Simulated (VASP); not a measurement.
# SnO (P4/nmm) in VASP: single point with r2SCAN

Aim: the single point of SnO with r2SCAN.

Everything below comes from runs of VASP 6.6.1. Logs are shortened: lines on timing, memory, paths and dates and some standing lists are left out, and cuts for length are marked.

## (1) The cell of the first run

It takes space group P4/nmm (No. 129, tetragonal). Conventional cell: a = 3.802 Å, b = 3.802 Å, c = 4.836 Å, α = 90.00°, β = 90.00°, γ = 90.00°. Within 2.9 Å of Sn (site symmetry 4mm) lie 4 O at 2.22 Å. Within 2.9 Å of O (site symmetry -4m2) lie 4 Sn at 2.22 Å and 4 O at 2.69 Å.

## (2) Single point, r2SCAN

POSCAR reads:

```
SnO
1.0
    3.8020000000      0.0000000000      0.0000000000
    0.0000000000      3.8020000000      0.0000000000
    0.0000000000      0.0000000000      4.8360000000
Sn O
2 2
Direct
    0.0000000000      0.5000000000      0.2385000000
    0.5000000000      0.0000000000      0.7615000000
    0.0000000000      0.0000000000      0.0000000000
    0.5000000000      0.5000000000      0.0000000000
```

INCAR.step1 reads:

```
SYSTEM = SnO
PREC     = Accurate       ! precision mode
ENCUT    = 660            ! plane-wave cutoff, eV
ISMEAR   = 0              ! smearing method
SIGMA    = 0.1            ! smearing width, eV
LREAL    = .False.        ! projectors in reciprocal space
LASPH    = .True.         ! aspherical terms in the spheres
NELM     = 120            ! most SCF steps
NBANDS   = 28             ! bands
GGA      = PE             ! functional
ALGO     = Normal         ! electronic algorithm
EDIFF    = 1E-5           ! SCF threshold, eV
LWAVE    = .True.         ! write WAVECAR
LCHARG   = .False.        ! write CHGCAR
GGA_COMPAT= .False.
```

INCAR.step2 reads:

```
SYSTEM = SnO
PREC     = Accurate       ! precision mode
ENCUT    = 660            ! plane-wave cutoff, eV
EDIFF    = 1E-6           ! SCF threshold, eV
ISMEAR   = 0              ! smearing method
SIGMA    = 0.1            ! smearing width, eV
LREAL    = .False.        ! projectors in reciprocal space
LASPH    = .True.         ! aspherical terms in the spheres
NELM     = 120            ! most SCF steps
ALGO     = Normal         ! electronic algorithm
ISIF     = 2              ! what is computed and relaxed
LWAVE    = .False.        ! write WAVECAR
LCHARG   = .False.        ! write CHGCAR
METAGGA  = R2SCAN         ! meta-GGA
LMIXTAU  = .True.       
NBANDS   = 28             ! bands
ISTART   = 1            
GGA_COMPAT= .False.
```

KPOINTS reads:

```
regular mesh
0
Gamma
  6 6 4
  0 0 0
```

Potentials or basis: VASP PAW PBE potentials, release 64 (Sn_d, O).

Launch:

```console
$ cat potpaw_PBE.64/Sn_d/POTCAR potpaw_PBE.64/O/POTCAR > POTCAR
$ cp INCAR.step1 INCAR
$ mpirun -np 1 vasp_std > vasp.out
$ cp INCAR.step2 INCAR
$ mpirun -np 1 vasp_std > vasp.out
```

OUTCAR:

```text
SYSTEM = SnO
   PREC = Accurate
   ENCUT = 660
   EDIFF = 1E-6
   ISMEAR = 0
   LREAL = .False.
   LASPH = .True.
   NELM = 120
   ISIF = 2
   METAGGA = R2SCAN
   ISTART = 1

 ion  position               nearest neighbor table
   1  0.000  0.500  0.239-   3 2.22   4 2.22   3 2.22   4 2.22   2 3.54   2 3.54   2 3.54   2 3.54
                             2 3.69   2 3.69   2 3.69   2 3.69
   2  0.500  0.000  0.761-   3 2.22   4 2.22   4 2.22   3 2.22   1 3.54   1 3.54   1 3.54   1 3.54
                             1 3.69   1 3.69   1 3.69   1 3.69
   3  0.000  0.000  0.000-   1 2.22   2 2.22   1 2.22   2 2.22
   4  0.500  0.500  0.000-   1 2.22   2 2.22   2 2.22   1 2.22

  LATTYP: Found a simple tetragonal cell.
 ALAT       =     3.8020000000
 C/A-ratio  =     1.2719621252

  Lattice vectors:

 A1 = (   3.8020000000,   0.0000000000,   0.0000000000)
 A2 = (   0.0000000000,   3.8020000000,   0.0000000000)
 A3 = (   0.0000000000,   0.0000000000,   4.8360000000)

Analysis of symmetry for initial positions (statically):
=====================================================================
 Subroutine PRICEL returns:
 Original cell was already a primitive cell.

 Routine SETGRP: Setting up the symmetry group for a
 simple tetragonal supercell.

 Subroutine GETGRP returns: Found 16 space group operations
 (whereof  8 operations were pure point group operations)
 out of a pool of 16 trial point group operations.

The static configuration has the point symmetry D_2d.
 The point group associated with its full space group is D_4h.

Analysis of symmetry for dynamics (positions and initial velocities):
=====================================================================
 Subroutine PRICEL returns:
 Original cell was already a primitive cell.

 Routine SETGRP: Setting up the symmetry group for a
 simple tetragonal supercell.

 Subroutine GETGRP returns: Found 16 space group operations
 (whereof  8 operations were pure point group operations)
 out of a pool of 16 trial point group operations.

The dynamic configuration has the point symmetry D_2d.
 The point group associated with its full space group is D_4h.

 Subroutine INISYM returns: Found 16 space group operations
 (whereof  8 operations are pure point group operations),
 and found     1 'primitive' translations

----------------------------------------------------------------------------------------

                                     Primitive cell

  volume of cell :      69.9054

  direct lattice vectors                    reciprocal lattice vectors
     3.802000000  0.000000000  0.000000000     0.263019463  0.000000000  0.000000000
     0.000000000  3.802000000  0.000000000     0.000000000  0.263019463  0.000000000
     0.000000000  0.000000000  4.836000000     0.000000000  0.000000000  0.206782465

  length of vectors
     3.802000000  3.802000000  4.836000000     0.263019463  0.263019463  0.206782465

  position of ions in fractional coordinates (direct lattice)
     0.000000000  0.500000000  0.238500000
     0.500000000  0.000000000  0.761500000
     0.000000000  0.000000000  0.000000000
     0.500000000  0.500000000  0.000000000

  ion indices of the primitive-cell ions
   primitive index   ion index
                 1           1
                 2           2
                 3           3
                 4           4

----------------------------------------------------------------------------------------

 KPOINTS: regular mesh

Automatic generation of k-mesh.
 Grid dimensions read from file:
 generate k-points for:    6    6    4

 Generating k-lattice:

  Cartesian coordinates                     Fractional coordinates (reciprocal lattice)
     0.043836577  0.000000000  0.000000000     0.166666667  0.000000000  0.000000000
     0.000000000  0.043836577  0.000000000     0.000000000  0.166666667  0.000000000
     0.000000000  0.000000000  0.051695616     0.000000000  0.000000000  0.250000000

  Length of vectors
     0.043836577  0.043836577  0.051695616

  Shift w.r.t. Gamma in fractional coordinates (k-lattice)
     0.000000000  0.000000000  0.000000000

 Subroutine IBZKPT returns following result:
 ===========================================

 Found     30 irreducible k-points:

 Following reciprocal coordinates:
            Coordinates               Weight
  0.000000  0.000000  0.000000      1.000000
  0.166667  0.000000  0.000000      4.000000
  0.333333  0.000000  0.000000      4.000000
  0.500000  0.000000  0.000000      2.000000
  0.166667  0.166667  0.000000      4.000000
  0.333333  0.166667  0.000000      8.000000
[... 16 lines left out ...]
  0.333333  0.000000  0.500000      4.000000
  0.500000  0.000000  0.500000      2.000000
 [... further k-points ...]
   k-points           NKPTS =     30   k-points in BZ     NKDIM =     30   number of bands    NBANDS=     28
   number of dos      NEDOS =    301   number of ions     NIONS =      4
   total plane-waves  NPLWV =  43008
   dimension x,y,z NGX =    32 NGY =   32 NGZ =   42
   dimension x,y,z NGXF=    64 NGYF=   64 NGZF=   84
   ions per type =               2   2
   NGX,Y,Z   is equivalent  to a cutoff of  13.99, 13.99, 14.44 a.u.
   NGXF,Y,Z  is equivalent  to a cutoff of  27.98, 27.98, 28.88 a.u.
 SYSTEM =  SnO
   PREC   = accura    normal or accurate (medium, high low for compatibility)
   ISTART =      1    job   : 0-new  1-cont  2-samecut
   ICHARG =      0    charge: 1-file 2-atom 10-const
   ISPIN  =      1    spin polarized calculation?
   LNONCOLLINEAR =      F non collinear calculations
   LSORBIT =      F    spin-orbit coupling
   LASPH  =      T    aspherical Exc in radial PAW
   ENCUT  =  660.0 eV  48.51 Ry    6.96 a.u.   7.96  7.96 10.13*2*pi/ulx,y,z
   NELM   =    120;   NELMIN=  2; NELMDL=  0     # of ELM steps
   EDIFF  = 0.1E-05   stopping-criterion for ELM
   LREAL  =      F    real-space projection
   EDIFFG = 0.1E-04   stopping-criterion for IOM
   NSW    =      0    number of steps for IOM
   IBRION =     -1    ionic relax: 0-MD 1-quasi-New 2-CG
   NFREE  =      0    steps in history (QN), initial steepest desc. (CG)
   ISIF   =      2    stress and relaxation
   ISYM   =      2    0-nonsym 1-usesym 2-fastsym
   POTIM  = 0.5000    time-step for ionic-motion
   TEBEG  =    0.0;   TEEND  =   0.0 temperature during run
   PSTRESS=    0.0 pullay stress
   NELECT =      40.0000    total number of electrons
   NUPDOWN=      -1.0000    fix difference up-down
   EMIN   =  10.00;   EMAX   =-10.00  energy-range for DOS
   EFERMI =   0.00;   METHOD = LEGACY
   ISMEAR =     0;   SIGMA  =   0.10  broadening in eV -4-tet -1-fermi 0-gaus
   EFERMI_NEDOS =   21; number of points for ismear=-14 and -15
   IALGO  =     38    algorithm
   IMIX   =      4    mixing-type and parameters
     AMIX     =   0.40;   BMIX     =  1.00
     AMIX_MAG =   1.60;   BMIX_MAG =  1.00
  volume/ion in A,a.u.               =      17.48       117.94
  Fermi-wavevector in a.u.,A,eV,Ry     =   1.359121  2.568365 25.132801  1.847209
  Thomas-Fermi vector in A             =   2.485896
   LORBIT       =      0    0 simple, 1 ext, 2 COOP (PROOUT), +10 PAW based schemes
   METAGGA = R2SCAN    functional components
   LHFCALC =     F    Hartree Fock is set to
   AEXX    =    0.0000 exact exchange contribution
   IVDW    =     0    specifies the selected vdW correction
   LEPSILON=     F    determine dielectric tensor
   LRPA    =     F    only Hartree local field effects (RPA)
 non-spin polarized calculation
 Gauss-broadening in eV      SIGMA  =   0.10
  energy-cutoff  :      660.00
  volume of cell :       69.91
 maximum number of plane-waves:      2728
 NGX is ok and might be reduce to    32

 number of electron      40.0000020 magnetization

 Free energy of the ion-electron system (eV)
  ---------------------------------------------------
  ext. energy  EPLUGINS =         0.00000000
  ---------------------------------------------------
  free energy    TOTEN  =       -66.91445422 eV

  energy without entropy =      -66.91377949  energy(sigma->0) =      -66.91411686

 E-fermi :   7.2682     XC(G=0): -10.9506

 val. band max:        7.2129148885   @ k =   0.0000   0.0000   0.0000
 cond. band min:       7.3545922383   @ k =   0.5000   0.5000   0.0000
 fundamental gap:      0.1416773498
 Fermi energy:         7.2681826330

 k-point     1 :       0.0000    0.0000    0.0000
  band No.  band energies     occupation
      1     -15.7776      2.00000
      2     -15.2221      2.00000
      3     -15.2104      2.00000
      4     -15.2104      2.00000
      5     -15.1628      2.00000
      6     -15.1407      2.00000
[... 20 lines left out ...]
     27      14.2154      0.00000
     28      14.8628      0.00000

 k-point     2 :       0.1667    0.0000    0.0000
  band No.  band energies     occupation
      1     -15.7620      2.00000
      2     -15.2846      2.00000
      3     -15.2059      2.00000
      4     -15.2031      2.00000
      5     -15.1984      2.00000
      6     -15.1648      2.00000
[... 20 lines left out ...]
     27      14.5560      0.00000
     28      16.7260      0.00000

 k-point     3 :       0.3333    0.0000    0.0000
  band No.  band energies     occupation
      1     -15.7179      2.00000
      2     -15.4920      2.00000
      3     -15.1918      2.00000
      4     -15.1857      2.00000
      5     -15.1787      2.00000
      6     -15.1684      2.00000
[... 20 lines left out ...]
     27      15.0641      0.00000
     28      17.8483      0.00000

 k-point     4 :       0.5000    0.0000    0.0000
  band No.  band energies     occupation
      1     -15.6361      2.00000
      2     -15.6361      2.00000
      3     -15.1772      2.00000
      4     -15.1772      2.00000
      5     -15.1723      2.00000
      6     -15.1723      2.00000
[... 578 lines left out ...]
     27      15.8519      0.00000
     28      17.0202      0.00000

 k-point    23 :       0.3333    0.0000    0.5000
  band No.  band energies     occupation
      1     -15.7191      2.00000
      2     -15.5213      2.00000
      3     -15.2033      2.00000
      4     -15.1927      2.00000
      5     -15.1819      2.00000
      6     -15.1705      2.00000
[... 20 lines left out ...]
     27      16.1426      0.00000
     28      17.8225      0.00000

 k-point    24 :       0.5000    0.0000    0.5000
  band No.  band energies     occupation
      1     -15.6532      2.00000
      2     -15.6532      2.00000
      3     -15.2069      2.00000
      4     -15.2069      2.00000
      5     -15.1689      2.00000
      6     -15.1689      2.00000
[... 20 lines left out ...]
     27      16.6540      0.00000
     28      16.6540      0.00000

 [... further k-points ...]

------------------------ aborting loop because EDIFF is reached ----------------------------------------

  FORCE on cell =-STRESS in cart. coord.  units (eV):
  Direction    XX          YY          ZZ          XY          YZ          ZX
  --------------------------------------------------------------------------------------
  -------------------------------------------------------------------------------------
  Total        0.2806005      0.2806005      0.1805074      0.0000000      0.0000000      0.0000000
  in kB        6.4311481      6.4311481      4.1370900      0.0000000      0.0000000      0.0000000
  external PRESSURE =       5.6664621 kB  Pullay stress =       0.0000000 kB

 VOLUME and BASIS-vectors are now :
 -----------------------------------------------------------------------------
  energy-cutoff  :      660.00
  volume of cell :       69.91
      direct lattice vectors                 reciprocal lattice vectors
     3.802000000  0.000000000  0.000000000     0.263019463  0.000000000  0.000000000
     0.000000000  3.802000000  0.000000000     0.000000000  0.263019463  0.000000000
     0.000000000  0.000000000  4.836000000     0.000000000  0.000000000  0.206782465

 POSITION                                       TOTAL-FORCE (eV/Angst)
 -----------------------------------------------------------------------------------
      0.00000      1.90100      1.15339        -0.000000      0.000000     -0.017000
      1.90100      0.00000      3.68261         0.000000     -0.000000      0.017000
      0.00000      0.00000      0.00000         0.000000     -0.000000      0.000000
      1.90100      1.90100      0.00000         0.000000      0.000000      0.000000
 -----------------------------------------------------------------------------------
    total drift:                                0.000000     -0.000000      0.000000

  FREE ENERGIE OF THE ION-ELECTRON SYSTEM (eV)
  ---------------------------------------------------
  free  energy   TOTEN  =       -66.9144542187 eV

  energy  without entropy=      -66.9137794928  energy(sigma->0) =      -66.91411686
```

Run time: 4.7 min. Hardware: 1 thread of Intel Xeon (Emerald Rapids), shared host; peak memory 0.25 GiB.

What came out:

| Property | Result |
| --- | --- |
| Free energy | -66.9145 eV |
| Pressure | 0.6 GPa |
| Largest force | 0.017 eV/Å |
| Band gap on the k mesh | 0.14 eV (least direct gap 2.29 eV) |

Forces in eV/Å, atoms in the order of the input:
```
Sn   0.000  0.000 -0.017
Sn   0.000  0.000  0.017
O    0.000  0.000  0.000
O    0.000  0.000  0.000
```

Stress tensor (GPa, compression positive):
```
0.64 0.00 0.00
0.00 0.64 0.00
0.00 0.00 0.41
```

Caveat: semilocal functionals underestimate gaps, and a narrow one can read as zero; the PAW data sets were made with another functional, which shifts forces and pressure a little; spin-orbit coupling is left out, which moves the levels of the heavy elements. A k mesh can miss the band edges.
